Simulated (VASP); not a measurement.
# Gd (Fm-3m) in VASP: further runs

Runs on Gd. Level: PBE. Tasks: single point, relaxation of cell and atoms.

All numbers are computed with VASP 6.6.1; they aren't measurements. Logs are shortened: lines on timing, memory, paths and dates and some standing lists are left out, and cuts for length are marked.

## 1. The cell of the first run

Symmetry: Fm-3m, No. 225, cubic system. The conventional cell has a = 4.904 Å, b = 4.904 Å, c = 4.904 Å, α = 90.00°, β = 90.00°, γ = 90.00°. Gd (site symmetry m-3m) has 12 Gd at 3.47 Å within 4.6 Å.

This isn't the form of Gd at room conditions, which is hcp.

## 2. Single point, PBE, collinear spin, ferromagnetic start

File INCAR:

```
SYSTEM = Gd
PREC = Accurate
ENCUT = 520
EDIFF = 1E-7
ISMEAR = -1
SIGMA = 0.1
LREAL = .FALSE.
LASPH = .TRUE.
NELM = 150
ALGO = Normal
ISIF = 2
LWAVE = .FALSE.
LCHARG = .FALSE.
ISPIN = 2
MAGMOM = 7
LORBIT = 11
LMAXMIX = 6
GGA = PE
NBANDS = 19
```

File KPOINTS:

```
Automatic mesh
0
G
  14 14 14
  0 0 0
```

File POSCAR:

```
Gd
1.0
    0.0000000000      2.4522493180      2.4522493180
    2.4522493180      0.0000000000      2.4522493180
    2.4522493180      2.4522493180      0.0000000000
Gd
1
Direct
    0.0000000000      0.0000000000      0.0000000000
```

Potentials or basis: VASP PAW PBE potentials, release 64 (Gd).

Launch:

```sh
> cat potpaw_PBE.64/Gd/POTCAR > POTCAR
> mpirun -np 1 vasp_std > vasp.out
```

OUTCAR:

```text
SYSTEM = Gd
   PREC = Accurate
   ENCUT = 520
   EDIFF = 1E-7
   ISMEAR = -1
   LREAL = .FALSE.
   LASPH = .TRUE.
   NELM = 150
   ISIF = 2
   ISPIN = 2
   LORBIT = 11
   GGA = PE

 ion  position               nearest neighbor table
   1  0.000  0.000  0.000-

  LATTYP: Found a face centered cubic cell.
 ALAT       =     4.9044986360

  Lattice vectors:

 A1 = (   0.0000000000,   2.4522493180,   2.4522493180)
 A2 = (   2.4522493180,   0.0000000000,   2.4522493180)
 A3 = (   2.4522493180,   2.4522493180,   0.0000000000)

Analysis of symmetry for initial positions (statically):
=====================================================================
 Subroutine PRICEL returns:
 Original cell was already a primitive cell.

 Routine SETGRP: Setting up the symmetry group for a
 face centered cubic supercell.

 Subroutine GETGRP returns: Found 48 space group operations
 (whereof 48 operations were pure point group operations)
 out of a pool of 48 trial point group operations.

The static configuration has the point symmetry O_h .

Analysis of symmetry for dynamics (positions and initial velocities):
=====================================================================
 Subroutine PRICEL returns:
 Original cell was already a primitive cell.

 Routine SETGRP: Setting up the symmetry group for a
 face centered cubic supercell.

 Subroutine GETGRP returns: Found 48 space group operations
 (whereof 48 operations were pure point group operations)
 out of a pool of 48 trial point group operations.

The dynamic configuration has the point symmetry O_h .

Analysis of structural, dynamic, and magnetic symmetry:
=====================================================================
 Subroutine PRICEL returns:
 Original cell was already a primitive cell.

 Routine SETGRP: Setting up the symmetry group for a
 face centered cubic supercell.

 Subroutine GETGRP returns: Found 48 space group operations
 (whereof 48 operations were pure point group operations)
 out of a pool of 48 trial point group operations.

The overall configuration has the point symmetry O_h .

 Subroutine INISYM returns: Found 48 space group operations
 (whereof 48 operations are pure point group operations),
 and found     1 'primitive' translations

----------------------------------------------------------------------------------------

                                     Primitive cell

  volume of cell :      29.4933

  direct lattice vectors                    reciprocal lattice vectors
     0.000000000  2.452249318  2.452249318    -0.203894439  0.203894439  0.203894439
     2.452249318  0.000000000  2.452249318     0.203894439 -0.203894439  0.203894439
     2.452249318  2.452249318  0.000000000     0.203894439  0.203894439 -0.203894439

  length of vectors
     3.468004244  3.468004244  3.468004244     0.353155528  0.353155528  0.353155528

  position of ions in fractional coordinates (direct lattice)
     0.000000000  0.000000000  0.000000000

  ion indices of the primitive-cell ions
   primitive index   ion index
                 1           1

----------------------------------------------------------------------------------------

 KPOINTS: Automatic mesh

Automatic generation of k-mesh.
 Grid dimensions read from file:
 generate k-points for:   14   14   14

 Generating k-lattice:

  Cartesian coordinates                     Fractional coordinates (reciprocal lattice)
    -0.014563889  0.014563889  0.014563889     0.071428571  0.000000000  0.000000000
     0.014563889 -0.014563889  0.014563889     0.000000000  0.071428571  0.000000000
     0.014563889  0.014563889 -0.014563889     0.000000000  0.000000000  0.071428571

  Length of vectors
     0.025225395  0.025225395  0.025225395

  Shift w.r.t. Gamma in fractional coordinates (k-lattice)
     0.000000000  0.000000000  0.000000000

 Subroutine IBZKPT returns following result:
 ===========================================

 Found    104 irreducible k-points:

 Following reciprocal coordinates:
            Coordinates               Weight
  0.000000  0.000000  0.000000      1.000000
  0.071429  0.000000  0.000000      8.000000
  0.142857  0.000000  0.000000      8.000000
  0.214286  0.000000  0.000000      8.000000
  0.285714  0.000000  0.000000      8.000000
  0.357143  0.000000  0.000000      8.000000
[... 16 lines left out ...]
  0.214286  0.142857  0.000000     24.000000
  0.285714  0.142857  0.000000     24.000000
 [... further k-points ...]
   k-points           NKPTS =    104   k-points in BZ     NKDIM =    104   number of bands    NBANDS=     19
   number of dos      NEDOS =    301   number of ions     NIONS =      1
   total plane-waves  NPLWV =  21952
   dimension x,y,z NGX =    28 NGY =   28 NGZ =   28
   dimension x,y,z NGXF=    56 NGYF=   56 NGZF=   56
   ions per type =               1
   NGX,Y,Z   is equivalent  to a cutoff of  13.42, 13.42, 13.42 a.u.
   NGXF,Y,Z  is equivalent  to a cutoff of  26.84, 26.84, 26.84 a.u.
 SYSTEM =  Gd
   PREC   = accura    normal or accurate (medium, high low for compatibility)
   ISTART =      0    job   : 0-new  1-cont  2-samecut
   ICHARG =      2    charge: 1-file 2-atom 10-const
   ISPIN  =      2    spin polarized calculation?
   LNONCOLLINEAR =      F non collinear calculations
   LSORBIT =      F    spin-orbit coupling
   LASPH  =      T    aspherical Exc in radial PAW
   ENCUT  =  520.0 eV  38.22 Ry    6.18 a.u.   6.45  6.45  6.45*2*pi/ulx,y,z
   NELM   =    150;   NELMIN=  2; NELMDL= -5     # of ELM steps
   EDIFF  = 0.1E-06   stopping-criterion for ELM
   LREAL  =      F    real-space projection
   EDIFFG = 0.1E-05   stopping-criterion for IOM
   NSW    =      0    number of steps for IOM
   IBRION =     -1    ionic relax: 0-MD 1-quasi-New 2-CG
   NFREE  =      0    steps in history (QN), initial steepest desc. (CG)
   ISIF   =      2    stress and relaxation
   ISYM   =      2    0-nonsym 1-usesym 2-fastsym
   POTIM  = 0.5000    time-step for ionic-motion
   TEBEG  =    0.0;   TEEND  =   0.0 temperature during run
   PSTRESS=    0.0 pullay stress
   NELECT =      18.0000    total number of electrons
   NUPDOWN=      -1.0000    fix difference up-down
   EMIN   =  10.00;   EMAX   =-10.00  energy-range for DOS
   EFERMI =   0.00;   METHOD = LEGACY
   ISMEAR =    -1;   SIGMA  =   0.10  broadening in eV -4-tet -1-fermi 0-gaus
   EFERMI_NEDOS =   21; number of points for ismear=-14 and -15
   IALGO  =     38    algorithm
   IMIX   =      4    mixing-type and parameters
     AMIX     =   0.40;   BMIX     =  1.00
     AMIX_MAG =   1.60;   BMIX_MAG =  1.00
  volume/ion in A,a.u.               =      29.49       199.03
  Fermi-wavevector in a.u.,A,eV,Ry     =   1.388644  2.624157 26.236567  1.928333
  Thomas-Fermi vector in A             =   2.512751
   LORBIT       =     11    0 simple, 1 ext, 2 COOP (PROOUT), +10 PAW based schemes
   GGA     = PE    functional components
   LHFCALC =     F    Hartree Fock is set to
   AEXX    =    0.0000 exact exchange contribution
   IVDW    =     0    specifies the selected vdW correction
   LEPSILON=     F    determine dielectric tensor
   LRPA    =     F    only Hartree local field effects (RPA)
 spin polarized calculation
  energy-cutoff  :      520.00
  volume of cell :       29.49
 maximum number of plane-waves:       821
 NGX is ok and might be reduce to    28

 number of electron      17.9999999 magnetization       7.3226119

 Free energy of the ion-electron system (eV)
  ---------------------------------------------------
  ext. energy  EPLUGINS =         0.00000000
  ---------------------------------------------------
  free energy    TOTEN  =       -11.64774074 eV

  energy without entropy =      -11.58512050  energy(sigma->0) =      -11.61643062

 E-fermi :   3.5738     XC(G=0): -10.5024

 val. band max:        3.5698166744   @ k =  -0.3571   0.2857   0.0714
 cond. band min:       3.5778666852   @ k =   0.5000   0.2857   0.0714
 fundamental gap:      0.0080500108
 Fermi energy:         3.5738310691

 spin component 1

 k-point     1 :       0.0000    0.0000    0.0000
  band No.  band energies     occupation
      1     -41.4719      1.00000
      2     -18.3723      1.00000
      3     -18.3723      1.00000
      4     -18.3722      1.00000
      5      -1.5965      1.00000
      6      -1.1013      1.00000
[... 11 lines left out ...]
     18      13.1028      0.00000
     19      16.8110      0.00000

 k-point     2 :       0.0714    0.0000    0.0000
  band No.  band energies     occupation
      1     -41.4669      1.00000
      2     -18.4264      1.00000
      3     -18.3788      1.00000
      4     -18.3788      1.00000
      5      -1.4377      1.00000
      6      -1.0965      1.00000
[... 11 lines left out ...]
     18      13.4412      0.00000
     19      16.0553      0.00000

 k-point     3 :       0.1429    0.0000    0.0000
  band No.  band energies     occupation
      1     -41.4528      1.00000
      2     -18.5751      1.00000
      3     -18.3971      1.00000
      4     -18.3971      1.00000
      5      -1.0842      1.00000
      6      -1.0247      1.00000
[... 11 lines left out ...]
     18      14.1499      0.00000
     19      15.1743      0.00000

 k-point     4 :       0.2143    0.0000    0.0000
  band No.  band energies     occupation
      1     -41.4324      1.00000
      2     -18.7831      1.00000
      3     -18.4234      1.00000
      4     -18.4234      1.00000
      5      -1.0692      1.00000
      6      -1.0183      1.00000
[... 407 lines left out ...]
     18      14.7794      0.00000
     19      15.9589      0.00000

 k-point    23 :       0.2143    0.1429    0.0000
  band No.  band energies     occupation
      1     -41.4312      1.00000
      2     -18.7048      1.00000
      3     -18.4749      1.00000
      4     -18.4669      1.00000
      5      -1.0589      1.00000
      6      -1.0163      1.00000
[... 11 lines left out ...]
     18      15.3205      0.00000
     19      15.8479      0.00000

 k-point    24 :       0.2857    0.1429    0.0000
  band No.  band energies     occupation
      1     -41.4113      1.00000
      2     -18.8870      1.00000
      3     -18.5078      1.00000
      4     -18.4982      1.00000
      5      -1.0459      1.00000
      6      -1.0121      1.00000
[... 11 lines left out ...]
     18      14.5639      0.00000
     19      16.9273      0.00000

 [... further k-points ...]

 spin component 2

 k-point     1 :       0.0000    0.0000    0.0000
  band No.  band energies     occupation
      1     -38.3091      1.00000
      2     -16.0396      1.00000
      3     -16.0396      1.00000
      4     -16.0396      1.00000
      5      -0.8589      1.00000
      6       4.0027      0.01353
[... 11 lines left out ...]
     18      14.1078      0.00000
     19      17.5465      0.00000

 k-point     2 :       0.0714    0.0000    0.0000
  band No.  band energies     occupation
      1     -38.3027      1.00000
      2     -16.1066      1.00000
      3     -16.0473      1.00000
      4     -16.0473      1.00000
      5      -0.6900      1.00000
      6       3.9839      0.01628
[... 11 lines left out ...]
     18      14.4375      0.00000
     19      16.7356      0.00000

 k-point     3 :       0.1429    0.0000    0.0000
  band No.  band energies     occupation
      1     -38.2850      1.00000
      2     -16.2898      1.00000
      3     -16.0690      1.00000
      4     -16.0690      1.00000
      5      -0.2184      1.00000
      6       3.9356      0.02615
[... 11 lines left out ...]
     18      15.0421      0.00000
     19      15.9645      0.00000

 k-point     4 :       0.2143    0.0000    0.0000
  band No.  band energies     occupation
      1     -38.2593      1.00000
      2     -16.5435      1.00000
      3     -16.1002      1.00000
      4     -16.1002      1.00000
      5       0.4471      1.00000
      6       3.8952      0.03864
[... 407 lines left out ...]
     18      15.7578      0.00000
     19      16.6619      0.00000

 k-point    23 :       0.2143    0.1429    0.0000
  band No.  band energies     occupation
      1     -38.2578      1.00000
      2     -16.4480      1.00000
      3     -16.1632      1.00000
      4     -16.1537      1.00000
      5       0.5032      1.00000
      6       3.7981      0.09601
[... 11 lines left out ...]
     18      16.0986      0.00000
     19      16.7884      0.00000

 k-point    24 :       0.2857    0.1429    0.0000
  band No.  band energies     occupation
      1     -38.2328      1.00000
      2     -16.6687      1.00000
      3     -16.2024      1.00000
      4     -16.1911      1.00000
      5       1.1542      1.00000
      6       3.7447      0.15330
[... 11 lines left out ...]
     18      15.3642      0.00000
     19      18.0021      0.00000

 [... further k-points ...]

------------------------ aborting loop because EDIFF is reached ----------------------------------------

  FORCE on cell =-STRESS in cart. coord.  units (eV):
  Direction    XX          YY          ZZ          XY          YZ          ZX
  --------------------------------------------------------------------------------------
  -------------------------------------------------------------------------------------
  Total        0.8212981      0.8212981      0.8212981      0.0000000      0.0000000     -0.0000000
  in kB       44.6156827     44.6156827     44.6156827      0.0000000      0.0000000     -0.0000000
  external PRESSURE =      44.6156827 kB  Pullay stress =       0.0000000 kB

 VOLUME and BASIS-vectors are now :
 -----------------------------------------------------------------------------
  energy-cutoff  :      520.00
  volume of cell :       29.49
      direct lattice vectors                 reciprocal lattice vectors
     0.000000000  2.452249318  2.452249318    -0.203894439  0.203894439  0.203894439
     2.452249318  0.000000000  2.452249318     0.203894439 -0.203894439  0.203894439
     2.452249318  2.452249318  0.000000000     0.203894439  0.203894439 -0.203894439

 POSITION                                       TOTAL-FORCE (eV/Angst)
 -----------------------------------------------------------------------------------
      0.00000      0.00000      0.00000        -0.000000     -0.000000      0.000000
 -----------------------------------------------------------------------------------
    total drift:                               -0.000000     -0.000000     -0.000000

  FREE ENERGIE OF THE ION-ELECTRON SYSTEM (eV)
  ---------------------------------------------------
  free  energy   TOTEN  =       -11.6477407425 eV

  energy  without entropy=      -11.5851204976  energy(sigma->0) =      -11.61643062

 total charge

# of ion       s       p       d       f       tot
--------------------------------------------------
    1        2.080   5.552   0.643   6.993  15.268

 magnetization (x)

# of ion       s       p       d       f       tot
--------------------------------------------------
    1        0.003  -0.059   0.148   6.794   6.885
```

Run time: 4.3 min. Hardware: 1 thread of AMD EPYC 7R13 (Zen 3), shared host; peak memory 0.22 GiB.

Results:

| Item | Value |
| --- | --- |
| Free energy | -11.6477 eV |
| Pressure | 4.5 GPa |
| Net moment | 7.32 μB per cell |
| Site moments | Gd +6.88 μB |
| Valence electrons inside the program's atomic spheres | Gd 15.27 |

Levels at points of the mesh, in eV from the Fermi level:
Spin up:
| k point | band 9 | band 10 | band 11 | band 12 | band 13 | band 14 | band 15 | band 16 | band 17 | band 18 |
| --- | --- | --- | --- | --- | --- | --- | --- | --- | --- | --- |
| (0.00, 0.00, 0.00) | -4.59 | -4.45 | -4.45 | -4.45 | 1.48 | 1.48 | 1.48 | 4.05 | 4.05 | 9.53 |
| (0.50, 0.00, 0.00) | -4.47 | -4.47 | -4.44 | -2.61 | 1.28 | 1.28 | 1.39 | 6.00 | 6.00 | 9.19 |
| (0.50, 0.50, 0.00) | -4.49 | -4.49 | -4.47 | -2.51 | -1.68 | 3.11 | 6.04 | 6.59 | 6.59 | 9.10 |
Spin down:
| k point | band 1 | band 2 | band 3 | band 4 | band 5 | band 6 | band 7 | band 8 | band 9 | band 10 |
| --- | --- | --- | --- | --- | --- | --- | --- | --- | --- | --- |
| (0.00, 0.00, 0.00) | -41.88 | -19.61 | -19.61 | -19.61 | -4.43 | 0.43 | 0.69 | 0.69 | 0.69 | 1.03 |
| (0.50, 0.00, 0.00) | -41.75 | -20.83 | -19.77 | -19.77 | -1.81 | 0.46 | 0.72 | 0.72 | 0.76 | 0.95 |
| (0.50, 0.50, 0.00) | -41.71 | -20.74 | -20.04 | -20.04 | -1.88 | -0.86 | 0.76 | 0.76 | 0.76 | 0.76 |

Caveat: the cell stands under pressure; spin-orbit coupling is left out, which moves the levels of the heavy elements; semilocal functionals describe open f shells poorly, which spoils levels, moments and volumes. The state reached can hang on the start; a lower one may exist.

## 3. Relaxation of cell and atoms, PBE, collinear spin, ferromagnetic start, target pressure 4.4 GPa, at which the enthalpy is minimised

File INCAR:

```
SYSTEM = Gd
PREC = Accurate
ENCUT = 600
EDIFF = 1E-7
ISMEAR = -1
SIGMA = 0.1
LREAL = .False.
LASPH = .True.
NELM = 150
ALGO = Normal
ISIF = 3
LWAVE = .False.
LCHARG = .False.
ISPIN = 2
MAGMOM = 7
LORBIT = 11
LMAXMIX = 6
GGA = PE
IBRION = 2
NSW = 60
EDIFFG = -0.005
PSTRESS = 44.0
```

File KPOINTS:

```
regular mesh
0
Gamma
  14 14 14
  0 0 0
```

File POSCAR:

```
Gd
1.0
    0.0000000000      2.4514370351      2.4514370351
    2.4514370351      0.0000000000      2.4514370351
    2.4514370351      2.4514370351      0.0000000000
Gd
1
Direct
    0.0000000000      0.0000000000      0.0000000000
```

Potentials or basis: VASP PAW PBE potentials, release 64 (Gd).

Launch:

```sh
> cat potpaw_PBE.64/Gd/POTCAR > POTCAR
> mpirun -np 1 vasp_std > vasp.out
```

It took 6.8 min on 1 thread of AMD EPYC 7R13 (Zen 3), shared host; peak memory 0.23 GiB.

The run converged. Its results:

* Free energy: -11.6516 eV
* Relaxed volume: 29.55 Å³/atom
* Relaxed cell: a = 3.470 Å, b = 3.470 Å, c = 3.470 Å, α = 60.00°, β = 60.00°, γ = 60.00°
* Space group after relaxing (to 0.1 Å): Fm-3m (No. 225)
* Energy change on relaxing (the run minimises the enthalpy): -2.4 meV/atom
* Ionic steps: 2
* Pressure after relaxing: 4.4 GPa
* Net moment: 7.32 μB per cell
* Site moments: Gd +6.89 μB
* Valence electrons inside the program's atomic spheres: Gd 15.27

The path:
```
step  energy change (eV)  largest force (eV/Å)  pressure (GPa)  volume (Å³)
   1              0.0000                0.0000            4.51        29.46
   2             -0.0024                0.0000            4.37        29.55
```

Final structure:
```cif
data_structure
_symmetry_space_group_name_H-M 'P 1'
_symmetry_Int_Tables_number 1
_cell_length_a 3.4703
_cell_length_b 3.4703
_cell_length_c 3.4703
_cell_angle_alpha 60.000
_cell_angle_beta 60.000
_cell_angle_gamma 60.000
_cell_volume 29.55
loop_
_atom_site_label
_atom_site_type_symbol
_atom_site_fract_x
_atom_site_fract_y
_atom_site_fract_z
_atom_site_occupancy
Gd1 Gd 0.00000 0.00000 0.00000 1
```

Levels at points of the mesh, in eV from the Fermi level:
Spin up:
| k point | band 10 | band 11 | band 12 | band 13 | band 14 | band 15 | band 16 | band 17 |
| --- | --- | --- | --- | --- | --- | --- | --- | --- |
| (0.00, 0.00, 0.00) | -4.45 | -4.45 | -4.45 | 1.48 | 1.48 | 1.48 | 4.04 | 4.04 |
| (0.50, 0.00, 0.00) | -4.48 | -4.45 | -2.61 | 1.28 | 1.28 | 1.38 | 5.99 | 5.99 |
| (0.50, 0.50, 0.00) | -4.50 | -4.48 | -2.51 | -1.68 | 3.10 | 6.03 | 6.57 | 6.57 |
Spin down:
| k point | band 3 | band 4 | band 5 | band 6 | band 7 | band 8 |
| --- | --- | --- | --- | --- | --- | --- |
| (0.00, 0.00, 0.00) | -19.62 | -19.62 | -4.43 | 0.43 | 0.69 | 0.69 |
| (0.50, 0.00, 0.00) | -19.77 | -19.77 | -1.80 | 0.47 | 0.72 | 0.72 |
| (0.50, 0.50, 0.00) | -20.05 | -20.05 | -1.88 | -0.86 | 0.76 | 0.76 |

Caveat: the cell is relaxed towards a set pressure, so the run minimises the enthalpy, not the energy; spin-orbit coupling is left out, which moves the levels of the heavy elements; semilocal functionals describe open f shells poorly, which spoils levels, moments and volumes. The state reached can hang on the start; a lower one may exist.
